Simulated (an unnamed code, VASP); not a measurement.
# Ta3PbO in VASP and in the unnamed code

INCAR

```
SYSTEM = Ta3PbO
ALGO = Normal ; EDIFF = 1E-7
EDIFFG = -0.04 ; ENCUT = 600
GGA = PE ; IBRION = 2
ISIF = 3 ; ISMEAR = 0
LASPH = .TRUE. ; LCHARG = .FALSE.
LREAL = .FALSE. ; LWAVE = .FALSE.
NELM = 100 ; NSW = 90
PREC = Accurate ; SIGMA = 0.1
```

File KPOINTS:

```
k-points
0
G
  4 4 4
  0 0 0
```

The input POSCAR:

```
Ta3PbO
1.0
    4.6533508300      0.0000000000      0.0000000000
    0.0000000000      4.6533508300      0.0000000000
    0.0000000000      0.0000000000      5.1514563200
Ta Pb O
3 1 1
Direct
    0.0000000000      0.5000000000      0.5000000000
    0.5000000000      0.0000000000      0.5000000000
    0.5000000000      0.5000000000      0.0000000000
    0.5000000000      0.5000000000      0.5000000000
    0.0000000000      0.0000000000      0.5000000000
```

Input for the unnamed code:

```yaml
crystal:
  lattice:
    - [4.65335083, 0.0, 0.0]
    - [0.0, 4.65335083, 0.0]
    - [0.0, 0.0, 5.15145632]
  atoms:
    - { symbol: Ta, position: [0.0, 0.5, 0.5] }
    - { symbol: Ta, position: [0.5, 0.0, 0.5] }
    - { symbol: Ta, position: [0.5, 0.5, 0.0] }
    - { symbol: Pb, position: [0.5, 0.5, 0.5] }
    - { symbol: O, position: [0.0, 0.0, 0.5] }
basis:
  ecutwfc: 420
kpoints:
  mp_grid: { grid: [4, 4, 4] }
hamiltonian:
  xc: pbe
scf:
  occupations: { method: gaussian, width: 0.1 }
  lower_state_search: "off"
output:
  forces: true
  stress: true
  eigenvalues: true
relax:
  adjacent_minimum: "off"
  f_tol: 0.04
  max_steps: 70
  cell: { stress_tol: 0.4 }
```

Alike in both runs: task relaxation of cell and atoms; functional PBE; k mesh 4 × 4 × 4; occupations gaussian, width 0.1 eV; no spin polarisation.

|  | VASP | unnamed code |
| --- | --- | --- |
| version | VASP 6.6.1 | unnamed code |
| potentials or method | VASP PAW PBE potentials, release 64 (Ta_pv, Pb_d, O), cutoff 600 eV | scalar-relativistic, plane waves, PAW |
| valence electrons in the cell | 53 | 59 |

The unnamed code gave:

- gap on the k mesh at the Fermi level, each at its own relaxed structure (eV): none
- relaxed volume (Å³/atom): 27.13
- relaxed cell length with the largest relative difference (Å): 5.065

**Question.** Which values does VASP return?

**Answer.** gap on the k mesh at the Fermi level, each at its own relaxed structure (eV): none; relaxed volume (Å³/atom): 27.12; relaxed cell length with the largest relative difference (Å): 5.065.

A gap of «none» marks a metal or a gap that the smearing closes. VASP's potentials hold 53 valence electrons a cell and the unnamed code's 59, so a difference there can come from the potentials and not from the codes.

Spin-orbit coupling is off throughout. Noted on VASP's run: the volume moved by over 15 %.

Time and hardware:

|  | VASP | unnamed code |
| --- | --- | --- |
| wall time | not given | 46 s |
| run on | 1 core | 1 thread |
| processor | Intel Xeon 6975P-C (Granite Rapids) | Intel Xeon Platinum 8259CL (Skylake/Cascade Lake) |
| launch command | `mpirun -np 1 vasp_std > vasp.out` | `dft run input.yaml --threads 1 --pin off --max-ram 2560MiB --backend cpu --events-out ev --progress --plain --runs-dir out` |

Each run was timed once on a host shared with other jobs, which can slow it. The unnamed code's time covers its whole relaxation, of 8 steps. The unnamed code was a development build. These times show the scale of the cost.
